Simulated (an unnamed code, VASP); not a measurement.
## Mo in VASP and in the unnamed code

```
Mo
1.0
     6.32120    0.00000   -6.32120
     6.32120   -6.32120    0.00000
     0.00000   -6.32120   -6.32120
Mo
31
Cartesian
  7.9015 -7.9015 -11.0621
  7.9015 -11.0621 -7.9015
  9.4889 -9.4889 -9.4889
  4.7409 -7.9015 -7.9015
  6.3141 -6.3141 -9.4889
  6.3141 -9.4889 -6.3141
  7.9015 -7.9015 -7.9015
  11.0621 -7.9015 -7.9015
  3.1661 -6.3157 -6.3157
  4.7409 -4.7409 -7.9306
  4.7409 -7.9306 -4.7409
  6.3157 -6.3157 -6.3157
  7.9015 -4.7409 -7.9015
  7.9015 -7.9015 -4.7409
  9.4889 -6.3141 -6.3141
  1.5512 -4.7409 -4.7409
  3.1661 -3.1661 -6.3157
  3.1661 -6.3157 -3.1661
  4.7409 -4.7409 -4.7409
  6.3157 -3.1661 -6.3157
  6.3157 -6.3157 -3.1661
  7.9306 -4.7409 -4.7409
  6.3141 -9.4889 -3.1677
  3.1661 -3.1661 -3.1661
  4.7409 -1.5512 -4.7409
  4.7409 -4.7409 -1.5512
  6.3157 -3.1661 -3.1661
  1.5803 -1.5803 -1.5803
  3.1677 0.0071 -3.1677
  3.1677 -3.1677 0.0071
  -0.0071 0.0071 0.0071
```

Change from the starting cell: Mo vacancy (site a), charge +0, atoms relaxed at the host's cell.

Alike in both runs: functional PBE; k mesh 6 × 6 × 6; occupations gaussian, width 0.1 eV; no spin polarisation.

The unnamed code relaxed the structure, and its values are those at the end. VASP's run is a single point on that final structure, the one shown.

|  | VASP | unnamed code |
| --- | --- | --- |
| version | VASP 6.6.1 | unnamed code |
| potentials or method | VASP PAW PBE potentials, release 64 (Mo_sv) | scalar-relativistic, plane waves, PAW |
| plane-wave cutoff (eV) | 520 | 420 |
| valence electrons in the cell | 434 | 434 |

```tsv
	VASP	unnamed code	unnamed code less VASP
gap on the k mesh at the Fermi level (eV)	none	none	-
rms of the force components (eV/Å)	0.011	0.009	-0.0023
```

A gap of «none» marks a metal or a gap that the smearing closes. With one functional, cell and mesh, what is left measures potentials, basis and numerics.

Cost of the runs:

|  | VASP | unnamed code |
| --- | --- | --- |
| wall time | not given | 144 s |
| run on | 1 MPI rank | 4 threads |
| processor | AMD EPYC 7R13 (Zen 3) | AMD EPYC 7R43 (Zen 3) |
| GPUs | 1 NVIDIA H100 GPU | none |
| launch command | `mpirun -np 1 vasp_std > vasp.out` | `dft run input.yaml --threads 4 --pin off --max-ram 8192MiB --backend cpu --events-out ev --progress --plain --runs-dir out` |

Each run was timed once on a shared host, so it is rough. The unnamed code's time covers its whole relaxation, of 3 steps. The unnamed code was a development build.
